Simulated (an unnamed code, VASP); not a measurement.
## TaN in VASP and in the unnamed code

File INCAR:

```
SYSTEM = TaN
PREC     = Accurate       ! precision mode
ENCUT    = 520            ! plane-wave cutoff, eV
EDIFF    = 1E-6           ! SCF threshold, eV
ISMEAR   = 0              ! smearing method
SIGMA    = 0.1            ! smearing width, eV
LREAL    = Auto         
LASPH    = .True.         ! aspherical terms in the spheres
NELM     = 80             ! most SCF steps
ALGO     = Normal         ! electronic algorithm
ISIF     = 2              ! what is computed and relaxed
LWAVE    = .False.        ! write WAVECAR
LCHARG   = .False.        ! write CHGCAR
GGA      = PS             ! functional
NBANDS   = 150            ! bands
LUSENCCL = .False.
```

KPOINTS

```
Automatic mesh
0
Gamma
  5 5 5
  0 0 0
```

Contents of POSCAR:

```
TaN
1.0
   -7.2236643455     -2.5023507326      0.0000000000
   -1.4447328691      7.5070521979      0.0000000000
    4.3341986073     -2.5023507326     -5.8607958146
Ta N
16 16
Direct
    0.5000000000      0.5000000000      0.0000000000
    0.6250000000      0.8750000000      0.0000000000
    0.1250000000      0.3750000000      0.0000000000
    0.2500000000      0.7500000000      0.0000000000
    0.3750000000      0.1250000000      0.0000000000
    0.7500000000      0.2500000000      0.0000000000
    0.8750000000      0.6250000000      0.0000000000
    0.0000000000      0.0000000000      0.0000000000
    0.2500000000      0.2500000000      0.5000000000
    0.3750000000      0.6250000000      0.5000000000
    0.8750000000      0.1250000000      0.5000000000
    0.0000000000      0.5000000000      0.5000000000
    0.1250000000      0.8750000000      0.5000000000
    0.5000000000      0.0000000000      0.5000000000
    0.6250000000      0.3750000000      0.5000000000
    0.7500000000      0.7500000000      0.5000000000
    0.5833333333      0.3333333333      0.7500000000
    0.7083333333      0.7083333333      0.7500000000
    0.2083333333      0.2083333333      0.7500000000
    0.3333333333      0.5833333333      0.7500000000
    0.4583333333      0.9583333333      0.7500000000
    0.8333333333      0.0833333333      0.7500000000
    0.9583333333      0.4583333333      0.7500000000
    0.0833333333      0.8333333333      0.7500000000
    0.1666666667      0.9166666667      0.2500000000
    0.2916666667      0.2916666667      0.2500000000
    0.7916666667      0.7916666667      0.2500000000
    0.9166666667      0.1666666667      0.2500000000
    0.0416666667      0.5416666667      0.2500000000
    0.4166666667      0.6666666667      0.2500000000
    0.5416666667      0.0416666667      0.2500000000
    0.6666666667      0.4166666667      0.2500000000
```

Input for the unnamed code:

```yaml
crystal:
  lattice:
    - [-7.2236643455, -2.5023507326, 0.0]
    - [-1.4447328691, 7.5070521979, 0.0]
    - [4.3341986073, -2.5023507326, -5.8607958146]
  atoms:
    - { symbol: Ta, position: [0.5, 0.5, 0.0] }
    - { symbol: Ta, position: [0.625, 0.875, 0.0] }
    - { symbol: Ta, position: [0.125, 0.375, 0.0] }
    - { symbol: Ta, position: [0.25, 0.75, 0.0] }
    - { symbol: Ta, position: [0.375, 0.125, 0.0] }
    - { symbol: Ta, position: [0.75, 0.25, 0.0] }
    - { symbol: Ta, position: [0.875, 0.625, 0.0] }
    - { symbol: Ta, position: [0.0, 0.0, 0.0] }
    - { symbol: Ta, position: [0.25, 0.25, 0.5] }
    - { symbol: Ta, position: [0.375, 0.625, 0.5] }
    - { symbol: Ta, position: [0.875, 0.125, 0.5] }
    - { symbol: Ta, position: [0.0, 0.5, 0.5] }
    - { symbol: Ta, position: [0.125, 0.875, 0.5] }
    - { symbol: Ta, position: [0.5, 0.0, 0.5] }
    - { symbol: Ta, position: [0.625, 0.375, 0.5] }
    - { symbol: Ta, position: [0.75, 0.75, 0.5] }
    - { symbol: "N", position: [0.5833333333, 0.3333333333, 0.75] }
    - { symbol: "N", position: [0.7083333333, 0.7083333333, 0.75] }
    - { symbol: "N", position: [0.2083333333, 0.2083333333, 0.75] }
    - { symbol: "N", position: [0.3333333333, 0.5833333333, 0.75] }
    - { symbol: "N", position: [0.4583333333, 0.9583333333, 0.75] }
    - { symbol: "N", position: [0.8333333333, 0.0833333333, 0.75] }
    - { symbol: "N", position: [0.9583333333, 0.4583333333, 0.75] }
    - { symbol: "N", position: [0.0833333333, 0.8333333333, 0.75] }
    - { symbol: "N", position: [0.1666666667, 0.9166666667, 0.25] }
    - { symbol: "N", position: [0.2916666667, 0.2916666667, 0.25] }
    - { symbol: "N", position: [0.7916666667, 0.7916666667, 0.25] }
    - { symbol: "N", position: [0.9166666667, 0.1666666667, 0.25] }
    - { symbol: "N", position: [0.0416666667, 0.5416666667, 0.25] }
    - { symbol: "N", position: [0.4166666667, 0.6666666667, 0.25] }
    - { symbol: "N", position: [0.5416666667, 0.0416666667, 0.25] }
    - { symbol: "N", position: [0.6666666667, 0.4166666667, 0.25] }
basis:
  ecutwfc: 420
  xc_grid: 2
kpoints:
  mp_grid: { grid: [5, 5, 5], shift: [0.0, 0.0, 0.0] }
hamiltonian:
  xc: pbesol
scf:
  occupations: { method: gaussian, width: 0.1 }
output:
  forces: true
  stress: true
  eigenvalues: true
```

Alike in both runs: task single point; functional PBEsol; k mesh 5 × 5 × 5; occupations gaussian, width 0.1 eV; no spin polarisation.

```csv
,VASP,unnamed code
version,VASP 6.6.1,unnamed code
potentials or method,"VASP PAW PBE potentials, release 64 (Ta_pv, N)","scalar-relativistic, plane waves, PAW"
plane-wave cutoff (eV),520,420
valence electrons in the cell,256,288
```

|  | VASP | unnamed code | unnamed code less VASP |
| --- | --- | --- | --- |
| gap on the k mesh at the Fermi level (eV) | none | none | - |
| pressure (GPa) | 0.9 | 0.1 | -0.88 |
| traceless stress, the component that is largest in VASP (GPa) | 0.20 | 0.20 | +0.001 |
| rms of the force components (eV/Å) | 0.005 | 0.005 | -0.0001 |

VASP's potentials were made for PBE, not for PBEsol. Atom by atom the forces differ by 0.000 eV/Å (rms over components). A gap of «none» marks a metal or a gap that the smearing closes. VASP's potentials hold 256 valence electrons a cell and the unnamed code's 288, so a difference there can come from the potentials and not from the codes.

Neither program's run includes spin-orbit coupling.

Cost of the runs:

- unnamed code: 14 s of wall time on 4 threads of an Intel Xeon 6975P-C (Granite Rapids), started by `dft run input.yaml --threads 4 --pin off --max-ram 10240MiB --backend cpu --events-out ev --progress --plain --runs-dir out`.

Each run was timed once on a host shared with other jobs, which can slow it. A time includes anything else that the run computed. The unnamed code was a development build.
